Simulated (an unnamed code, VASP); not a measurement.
## Ni3RhF: VASP beside the unnamed code

File INCAR:

```
PREC     = Accurate       # precision mode
ENCUT    = 600            # plane-wave cutoff, eV
EDIFF    = 1E-6           # SCF threshold, eV
ISMEAR   = -1             # smearing method
SIGMA    = 0.1            # smearing width, eV
LREAL    = False          # projectors in reciprocal space
LASPH    = True           # aspherical terms in the spheres
NELM     = 200            # most SCF steps
ALGO     = Normal         # electronic algorithm
ISIF     = 2              # what is computed and relaxed
LWAVE    = False          # write WAVECAR
LCHARG   = False          # write CHGCAR
LNONCOLLINEAR= True           # non-collinear magnetism
MAGMOM   = 0 0 0 0 0 0 0 0 0 0 0 0 0 0 0 # initial moments
LORBIT   = 11             # projections on sites
LSORBIT  = True           # spin-orbit coupling
GGA_COMPAT= False        
LORBMOM  = True         
LMAXMIX  = 4              # l up to which the mixer works
GGA      = PE             # functional
NBANDS   = 67             # bands
```

The input KPOINTS:

```
Automatic mesh
0
Gamma
  5 5 5
```

Contents of POSCAR:

```
Ni3RhF
1.0
    3.8113610000      0.0000000000      0.0000000000
    0.0000000000      3.8113610000      0.0000000000
    0.0000000000      0.0000000000      3.8113610000
Rh F Ni
1 1 3
Direct
    0.0000000000      0.0000000000      0.0000000000
    0.5000000000      0.5000000000      0.5000000000
    0.0000000000      0.5000000000      0.5000000000
    0.5000000000      0.0000000000      0.5000000000
    0.5000000000      0.5000000000      0.0000000000
```

Input for the unnamed code:

```yaml
crystal:
  lattice:
    - [3.811361, 0.0, 0.0]
    - [0.0, 3.811361, 0.0]
    - [0.0, 0.0, 3.811361]
  atoms:
    - { symbol: Rh, position: [0.0, 0.0, 0.0] }
    - { symbol: F, position: [0.5, 0.5, 0.5] }
    - { symbol: Ni, position: [0.0, 0.5, 0.5] }
    - { symbol: Ni, position: [0.5, 0.0, 0.5] }
    - { symbol: Ni, position: [0.5, 0.5, 0.0] }
  symmetry: { tolerance: 0.0003 }
kpoints:
  mp_grid: { grid: [5, 5, 5], shift: [0, 0, 0] }
magnetization:
  noncollinear: true
  spin_orbit: true
scf:
  occupations: { method: fermi_dirac }
hamiltonian:
  pseudopotentials: { kind: paw_fr }
  xc: pbe
basis:
  ecutwfc: 420
output:
  forces: true
  stress: true
  eigenvalues: true
  write_density: true
  write_potential: true
  elf: true
  volumetric_format: npy
```

Alike in both runs: task single point; functional PBE; k mesh 5 × 5 × 5; non-collinear spin, spin-orbit coupling.

|  | VASP | unnamed code |
| --- | --- | --- |
| version | VASP 6.6.1 | unnamed code |
| potentials or method | VASP PAW PBE potentials, release 64 (Rh_pv, F, Ni) | PAW plane waves |
| plane-wave cutoff (eV) | 600 | 420 |
| occupations | fermi-dirac, width 0.1 eV | fermi-dirac |
| valence electrons in the cell | 52 | 78 |

VASP gave:

```
pressure (GPa) : 18.0
```

Task: Which values does the unnamed code return?

Result: Pressure (GPa): 17.8.

VASP's potentials hold 52 valence electrons a cell and the unnamed code's 78, so a difference there can come from the potentials and not from the codes.
